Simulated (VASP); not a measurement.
# TaMo2C3 (P6_3/mmc) in VASP: a series of runs

Runs on TaMo2C3. Level: PBE. Tasks: single point.

Everything below comes from runs of VASP 6.6.1. Logs are shortened: lines on timing, memory, paths and dates and some standing lists are left out, and cuts for length are marked.

### 1 The cell of the first run

Symmetry: P6_3/mmc, No. 194, hexagonal system. Conventional cell: a = 2.903 Å, b = 2.903 Å, c = 15.411 Å, α = 90.00°, β = 90.00°, γ = 120.00°. Within 3.1 Å of Ta (site symmetry -3m) lie 6 C at 2.12 Å and 6 Ta at 2.90 Å and 6 Mo at 3.02 Å. Mo (site symmetry 3m) has 6 C at 2.07 to 2.15 Å and 1 Mo at 2.68 Å within 2.7 Å. C (site symmetry 3m) has 3 Mo at 2.07 Å and 3 Ta at 2.12 Å and 1 C at 2.56 Å within 2.7 Å. C (site symmetry -6m2) has 6 Mo at 2.15 Å and 8 C at 2.56 to 2.90 Å within 3.0 Å.

### 2 Single point, PBE (9.37 Å³/atom)

INCAR reads:

```
PREC = Accurate
ENCUT = 600
EDIFF = 1E-6
ISMEAR = 0
SIGMA = 0.1
LREAL = F
LASPH = T
NELM = 120
ALGO = Normal
ISIF = 2
LWAVE = F
LCHARG = T
GGA = PE
LELF = T
LVHAR = T
NBANDS = 63
GGA_COMPAT = F
```

KPOINTS reads:

```
Automatic mesh
0
Gamma
  12 12 2
```

POSCAR reads:

```
TaMo2C3
1.0
    2.9031936274      0.0000000000      0.0000000000
   -1.4515968137      2.5142394334      0.0000000000
    0.0000000000      0.0000000000     15.4111158650
Ta Mo C
2 4 6
Direct
    0.0000000000      0.0000000000      0.0000000000
    0.0000000000      0.0000000000      0.5000000000
    0.3333333333      0.6666666667      0.6630669629
    0.3333333333      0.6666666667      0.8369330371
    0.6666666667      0.3333333333      0.1630669629
    0.6666666667      0.3333333333      0.3369330371
    0.6666666667      0.3333333333      0.9160980747
    0.3333333333      0.6666666667      0.0839019253
    0.6666666667      0.3333333333      0.7500000000
    0.6666666667      0.3333333333      0.5839019253
    0.3333333333      0.6666666667      0.4160980747
    0.3333333333      0.6666666667      0.2500000000
```

Potentials or basis: VASP PAW PBE potentials, release 64 (Ta_pv, Mo_sv, C).

Launch:

```
> cat potpaw_PBE.64/Ta_pv/POTCAR potpaw_PBE.64/Mo_sv/POTCAR potpaw_PBE.64/C/POTCAR > POTCAR
> mpirun -np 1 vasp_std > vasp.out
```

OUTCAR:

```text
PREC = Accurate
   ENCUT = 600
   EDIFF = 1E-6
   ISMEAR = 0
   LREAL = F
   LASPH = T
   NELM = 120
   ISIF = 2
   GGA = PE

 ion  position               nearest neighbor table
   1  0.000  0.000  0.000-   7 2.12   8 2.12   8 2.12   7 2.12   7 2.12   8 2.12   4 3.02   5 3.02
                             4 3.02   5 3.02   4 3.02   5 3.02
   2  0.000  0.000  0.500-  10 2.12  11 2.12  11 2.12  10 2.12  10 2.12  11 2.12   3 3.02   6 3.02
                             3 3.02   6 3.02   3 3.02   6 3.02
   3  0.333  0.667  0.663-  10 2.07  10 2.07  10 2.07   9 2.15   9 2.15   9 2.15   4 2.68   2 3.02
                             2 3.02   2 3.02
   4  0.333  0.667  0.837-   7 2.07   7 2.07   7 2.07   9 2.15   9 2.15   9 2.15   3 2.68   1 3.02
                             1 3.02   1 3.02
   5  0.667  0.333  0.163-   8 2.07   8 2.07   8 2.07  12 2.15  12 2.15  12 2.15   6 2.68   1 3.02
                             1 3.02   1 3.02
   6  0.667  0.333  0.337-  11 2.07  11 2.07  11 2.07  12 2.15  12 2.15  12 2.15   5 2.68   2 3.02
                             2 3.02   2 3.02
   7  0.667  0.333  0.916-   4 2.07   4 2.07   4 2.07   1 2.12   1 2.12   1 2.12
   8  0.333  0.667  0.084-   5 2.07   5 2.07   5 2.07   1 2.12   1 2.12   1 2.12
   9  0.667  0.333  0.750-   3 2.15   4 2.15   3 2.15   4 2.15   3 2.15   4 2.15
  10  0.667  0.333  0.584-   3 2.07   3 2.07   3 2.07   2 2.12   2 2.12   2 2.12
  11  0.333  0.667  0.416-   6 2.07   6 2.07   6 2.07   2 2.12   2 2.12   2 2.12
  12  0.333  0.667  0.250-   5 2.15   6 2.15   5 2.15   6 2.15   5 2.15   6 2.15

  LATTYP: Found a hexagonal cell.
 ALAT       =     2.9031936274
 C/A-ratio  =     5.3083320794

  Lattice vectors:

 A1 = (   2.9031936274,   0.0000000000,   0.0000000000)
 A2 = (  -1.4515968137,   2.5142394334,   0.0000000000)
 A3 = (   0.0000000000,   0.0000000000,  15.4111158650)

Analysis of symmetry for initial positions (statically):
=====================================================================
 Subroutine PRICEL returns:
 Original cell was already a primitive cell.

 Routine SETGRP: Setting up the symmetry group for a
 hexagonal supercell.

 Subroutine GETGRP returns: Found 24 space group operations
 (whereof 12 operations were pure point group operations)
 out of a pool of 24 trial point group operations.

The static configuration has the point symmetry D_3d.
 The point group associated with its full space group is D_6h.

Analysis of symmetry for dynamics (positions and initial velocities):
=====================================================================
 Subroutine PRICEL returns:
 Original cell was already a primitive cell.

 Routine SETGRP: Setting up the symmetry group for a
 hexagonal supercell.

 Subroutine GETGRP returns: Found 24 space group operations
 (whereof 12 operations were pure point group operations)
 out of a pool of 24 trial point group operations.

The dynamic configuration has the point symmetry D_3d.
 The point group associated with its full space group is D_6h.

 Subroutine INISYM returns: Found 24 space group operations
 (whereof 12 operations are pure point group operations),
 and found     1 'primitive' translations

----------------------------------------------------------------------------------------

                                     Primitive cell

  volume of cell :     112.4907

  direct lattice vectors                    reciprocal lattice vectors
     2.903193627  0.000000000  0.000000000     0.344448262  0.198867297  0.000000000
    -1.451596814  2.514239433  0.000000000     0.000000000  0.397734594  0.000000000
     0.000000000  0.000000000 15.411115865     0.000000000  0.000000000  0.064888228

  length of vectors
     2.903193627  2.903193627 15.411115865     0.397734594  0.397734594  0.064888228

  position of ions in fractional coordinates (direct lattice)
     0.000000000  0.000000000  0.000000000
     0.000000000  0.000000000  0.500000000
     0.333333333  0.666666667  0.663066963
     0.333333333  0.666666667  0.836933037
     0.666666667  0.333333333  0.163066963
     0.666666667  0.333333333  0.336933037
     0.666666667  0.333333333  0.916098075
     0.333333333  0.666666667  0.083901925
     0.666666667  0.333333333  0.750000000
     0.666666667  0.333333333  0.583901925
     0.333333333  0.666666667  0.416098075
[... 28 lines left out ...]
     0.028704022  0.016572275  0.000000000     0.083333333 -0.000000000  0.000000000
     0.000000000  0.033144549  0.000000000     0.000000000  0.083333333  0.000000000
     0.000000000  0.000000000  0.032444114     0.000000000  0.000000000  0.500000000

  Length of vectors
     0.033144549  0.033144549  0.032444114

  Shift w.r.t. Gamma in fractional coordinates (k-lattice)
     0.000000000  0.000000000  0.000000000

 Subroutine IBZKPT returns following result:
 ===========================================

 Found     38 irreducible k-points:

 Following reciprocal coordinates:
            Coordinates               Weight
  0.000000  0.000000  0.000000      1.000000
  0.083333 -0.000000  0.000000      6.000000
  0.166667  0.000000  0.000000      6.000000
  0.250000  0.000000  0.000000      6.000000
  0.333333  0.000000  0.000000      6.000000
  0.416667  0.000000  0.000000      6.000000
[... 16 lines left out ...]
  0.250000  0.000000  0.500000      6.000000
  0.333333  0.000000  0.500000      6.000000
 [... further k-points ...]
   k-points           NKPTS =     38   k-points in BZ     NKDIM =     38   number of bands    NBANDS=     63
   number of dos      NEDOS =    301   number of ions     NIONS =     12
   total plane-waves  NPLWV =  72576
   dimension x,y,z NGX =    24 NGY =   24 NGZ =  126
   dimension x,y,z NGXF=    48 NGYF=   48 NGZF=  252
   ions per type =               2   4   6
   NGX,Y,Z   is equivalent  to a cutoff of  13.74, 13.74, 13.59 a.u.
   NGXF,Y,Z  is equivalent  to a cutoff of  27.49, 27.49, 27.18 a.u.
 SYSTEM =  unknown system
   PREC   = accura    normal or accurate (medium, high low for compatibility)
   ISTART =      0    job   : 0-new  1-cont  2-samecut
   ICHARG =      2    charge: 1-file 2-atom 10-const
   ISPIN  =      1    spin polarized calculation?
   LNONCOLLINEAR =      F non collinear calculations
   LSORBIT =      F    spin-orbit coupling
   LASPH  =      T    aspherical Exc in radial PAW
   ENCUT  =  600.0 eV  44.10 Ry    6.64 a.u.   5.80  5.80 30.78*2*pi/ulx,y,z
   NELM   =    120;   NELMIN=  2; NELMDL= -5     # of ELM steps
   EDIFF  = 0.1E-05   stopping-criterion for ELM
   LREAL  =      F    real-space projection
   EDIFFG = 0.1E-04   stopping-criterion for IOM
   NSW    =      0    number of steps for IOM
   IBRION =     -1    ionic relax: 0-MD 1-quasi-New 2-CG
   NFREE  =      0    steps in history (QN), initial steepest desc. (CG)
   ISIF   =      2    stress and relaxation
   ISYM   =      2    0-nonsym 1-usesym 2-fastsym
   POTIM  = 0.5000    time-step for ionic-motion
   TEBEG  =    0.0;   TEEND  =   0.0 temperature during run
   PSTRESS=    0.0 pullay stress
   NELECT =     102.0000    total number of electrons
   NUPDOWN=      -1.0000    fix difference up-down
   EMIN   =  10.00;   EMAX   =-10.00  energy-range for DOS
   EFERMI =   0.00;   METHOD = LEGACY
   ISMEAR =     0;   SIGMA  =   0.10  broadening in eV -4-tet -1-fermi 0-gaus
   EFERMI_NEDOS =   21; number of points for ismear=-14 and -15
   IALGO  =     38    algorithm
   IMIX   =      4    mixing-type and parameters
     AMIX     =   0.40;   BMIX     =  1.00
     AMIX_MAG =   1.60;   BMIX_MAG =  1.00
  volume/ion in A,a.u.               =       9.37        63.26
  Fermi-wavevector in a.u.,A,eV,Ry     =   1.584538  2.994343 34.160971  2.510761
  Thomas-Fermi vector in A             =   2.684140
   LORBIT       =      0    0 simple, 1 ext, 2 COOP (PROOUT), +10 PAW based schemes
   GGA     = PE    functional components
   LHFCALC =     F    Hartree Fock is set to
   AEXX    =    0.0000 exact exchange contribution
   IVDW    =     0    specifies the selected vdW correction
   LEPSILON=     F    determine dielectric tensor
   LRPA    =     F    only Hartree local field effects (RPA)
 non-spin polarized calculation
 Gauss-broadening in eV      SIGMA  =   0.10
  energy-cutoff  :      600.00
  volume of cell :      112.49
 maximum number of plane-waves:      3790
 NGX is ok and might be reduce to    24

 number of electron     101.9999998 magnetization

 Free energy of the ion-electron system (eV)
  ---------------------------------------------------
  ext. energy  EPLUGINS =         0.00000000
  ---------------------------------------------------
  free energy    TOTEN  =      -123.06770161 eV

  energy without entropy =     -123.05061577  energy(sigma->0) =     -123.05915869

 E-fermi :  13.1061     XC(G=0): -14.1177

 val. band max:       13.0955992355   @ k =   0.2500   0.0833   0.5000
 cond. band min:      13.1347076256   @ k =   0.1667   0.0000   0.5000
 fundamental gap:      0.0391083900
 Fermi energy:        13.1060506927

 k-point     1 :       0.0000    0.0000    0.0000
  band No.  band energies     occupation
      1     -48.7459      2.00000
      2     -48.7457      2.00000
      3     -48.6696      2.00000
      4     -48.6694      2.00000
      5     -23.5424      2.00000
      6     -23.4078      2.00000
[... 1573 lines left out ...]
     62      16.4792      0.00000
     63      16.9927      0.00000

 [... further k-points ...]

------------------------ aborting loop because EDIFF is reached ----------------------------------------

  FORCE on cell =-STRESS in cart. coord.  units (eV):
  Direction    XX          YY          ZZ          XY          YZ          ZX
  --------------------------------------------------------------------------------------
  -------------------------------------------------------------------------------------
  Total       39.9164870     39.9164870     40.0434566     -0.0000000     -0.0000000     -0.0000000
  in kB      568.5205587    568.5205587    570.3289547     -0.0000000     -0.0000000     -0.0000000
  external PRESSURE =     569.1233574 kB  Pullay stress =       0.0000000 kB

 VOLUME and BASIS-vectors are now :
 -----------------------------------------------------------------------------
  energy-cutoff  :      600.00
  volume of cell :      112.49
      direct lattice vectors                 reciprocal lattice vectors
     2.903193627  0.000000000  0.000000000     0.344448262  0.198867297  0.000000000
    -1.451596814  2.514239433  0.000000000     0.000000000  0.397734594  0.000000000
     0.000000000  0.000000000 15.411115865     0.000000000  0.000000000  0.064888228

 POSITION                                       TOTAL-FORCE (eV/Angst)
 -----------------------------------------------------------------------------------
      0.00000      0.00000      0.00000         0.000000     -0.000000     -0.000000
      0.00000      0.00000      7.70556         0.000000     -0.000000     -0.000000
     -0.00000      1.67616     10.21860        -0.000000      0.000000      0.002819
     -0.00000      1.67616     12.89807        -0.000000     -0.000000     -0.002819
      1.45160      0.83808      2.51304         0.000000     -0.000000      0.002819
      1.45160      0.83808      5.19251        -0.000000     -0.000000     -0.002819
      1.45160      0.83808     14.11809         0.000000     -0.000000     -0.044776
     -0.00000      1.67616      1.29302        -0.000000      0.000000      0.044776
      1.45160      0.83808     11.55834        -0.000000      0.000000     -0.000000
      1.45160      0.83808      8.99858         0.000000      0.000000      0.044776
     -0.00000      1.67616      6.41254        -0.000000     -0.000000     -0.044776
     -0.00000      1.67616      3.85278        -0.000000     -0.000000     -0.000000
 -----------------------------------------------------------------------------------
    total drift:                                0.000000      0.000000      0.000000

  FREE ENERGIE OF THE ION-ELECTRON SYSTEM (eV)
  ---------------------------------------------------
  free  energy   TOTEN  =      -123.0677016122 eV

  energy  without entropy=     -123.0506157732  energy(sigma->0) =     -123.05915869
```

Run time: 10 min. Hardware: 1 thread of Oxide Virtual Turin-like, shared host; peak memory 0.39 GiB.

What came out:

```yaml
Free_energy: -123.0677 eV
Pressure: 56.9 GPa
Largest_force: 0.045 eV/Å
Band_gap_on_the_k_mesh: zero (bands 51 and 52 overlap by 2.23 eV)
```

Forces in eV/Å, atoms in the order of the input:
```
Ta   0.000  0.000  0.000
Ta   0.000  0.000  0.000
Mo   0.000  0.000  0.003
Mo   0.000  0.000 -0.003
Mo   0.000  0.000  0.003
Mo   0.000  0.000 -0.003
C    0.000  0.000 -0.045
C    0.000  0.000  0.045
C    0.000  0.000  0.000
C    0.000  0.000  0.045
C    0.000  0.000 -0.045
C    0.000  0.000  0.000
```

Caveat: the cell stands under pressure; spin-orbit coupling is left out, which moves the levels of the heavy elements.

(Part 1 of 2 ends here.)

The gap in the log of VASP goes by the Fermi energy; the results here count the filled bands.